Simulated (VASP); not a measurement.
A run of VASP 6.6.1 is set up as follows.

File INCAR:

```
SYSTEM = Si4O
ALGO = Normal
DIPOL = 0.5 0.5 0.335
EDIFF = 1E-6
ENCUT = 520
GGA = PE
GGA_COMPAT = .FALSE.
IDIPOL = 3
ISIF = 2
ISMEAR = 0
ISPIN = 2
LASPH = .TRUE.
LCHARG = .FALSE.
LDIPOL = .TRUE.
LORBIT = 11
LREAL = .FALSE.
LWAVE = .FALSE.
MAGMOM = 0 0 0 0 2
NBANDS = 23
NELM = 200
NELMDL = -8
PREC = Accurate
SIGMA = 0.05
```

The input KPOINTS:

```
k-points
0
G
  7 7 1
  0 0 0
```

POSCAR

```
Si4O
1.0
    3.8675355712      0.0000000000      0.0000000000
    0.0000000000      3.8675355712      0.0000000000
    0.0000000000      0.0000000000     19.6115149722
Si O
4 1
Direct
    0.0000000000      0.5000000000      0.2039618054
    0.0000000000      0.0000000000      0.2736851448
    0.5000000000      0.0000000000      0.3452315372
    0.5000000000      0.5000000000      0.4136098095
    0.5000000000      1.0000000000      0.4367490394
```

Potentials or basis: VASP PAW PBE potentials, release 64 (Si, O).

Launch:

```console
$ cat potpaw_PBE.64/Si/POTCAR potpaw_PBE.64/O/POTCAR > POTCAR
$ mpirun -np 1 vasp_std > vasp.out
```

**Question.** Predict the net moment.

**Answer.** 0.28 μB per cell.

**Question.** Predict the site moments.

**Answer.** Si +0.06, +0.01 (each value once); O +0.01 μB.

**Question.** What does it give for the largest force?

**Answer.** 1.577 eV/Å.

Forces in eV/Å, atoms in the order of the input:
```
Si   0.000  0.000 -0.212
Si   0.000  0.000  0.671
Si   0.000  0.000 -1.577
Si   0.000  0.000  1.055
O    0.000  0.000  0.064
```

Caveat: a moment this small can come from the mesh or the smearing.

The PBE single point behind this (5 atoms in its input) needed 8.4 min of wall time on one MPI rank of virtual AMD Turin. The host was shared with other jobs, which can slow a run.
